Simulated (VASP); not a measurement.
Bi2Te3: single point with PBE

**Experimental background.**

“Vacancy and Antisite-Induced Ferromagnetism in Liquid-Phase Exfoliated Bi2Te3”, 2024, arxiv:2412.10539 quotes, for a bulk crystal of Bi2Te3: band gap 0.17 eV.

Bi2Te3:

```
Bi Te
1.0
     2.20752    1.27451   10.23299
    -2.20752    1.27451   10.23299
     0.00000   -2.54903   10.23299
Bi Te
2 3
Direct
  0.60000 0.60000 0.60000
  0.40000 0.40000 0.40000
  0.79050 0.79050 0.79050
  0.20950 0.20950 0.20950
  0.00000 0.00000 0.00000
```

```yaml
Program: VASP 6.6.1
Task: single point
Functional: PBE
Potentials_or_basis: VASP PAW PBE potentials, release 64 (Bi_d, Te)
Cutoff: 520 eV
k_mesh: 7 × 7 × 7
Occupations: fermi-dirac, width 0.05 eV
Spin: no spin polarisation
```

```
Pressure               : 0.8 GPa
Largest force          : 0.150 eV/Å
Band gap on the k mesh : 0.29 eV
```

Forces in eV/Å, atoms in the order of the input:
```
Bi   0.000  0.000 -0.076
Bi   0.000  0.000  0.076
Te   0.000  0.000 -0.150
Te   0.000  0.000  0.150
Te   0.000  0.000  0.000
```

Stress tensor (GPa, compression positive):
```
0.92 0.00 0.00
0.00 0.92 0.00
0.00 0.00 0.67
```

Levels at points of the mesh, in eV from the valence-band top:
| k point | band 20 | band 21 | band 22 | band 23 | band 24 | band 25 | band 26 | band 27 | band 28 | band 29 |
| --- | --- | --- | --- | --- | --- | --- | --- | --- | --- | --- |
| (0.00, 0.00, 0.00) | -1.65 | -1.65 | -0.82 | -0.82 | 0.00 | 0.29 | 0.68 | 0.68 | 1.97 | 2.09 |

Run time: 13 min on 1 thread of Intel(R) Xeon(R) 6975P-C (Granite Rapids), with other jobs on the host, peak memory 0.99 GiB.

A measured gap of Bi2Te3 is 0.17 eV (quoted in “Vacancy and Antisite-Induced Ferromagnetism in Liquid-Phase Exfoliated Bi2Te3”, 2024, arxiv:2412.10539); the calculated 0.29 eV misses it by +0.12 eV. Spin-orbit coupling on Bi, Te is left out. The value is that of PBE on a finite k mesh, which can miss the band edges, without temperature or zero-point motion.

Caveat: spin-orbit coupling is left out, which moves the levels of the heavy elements.
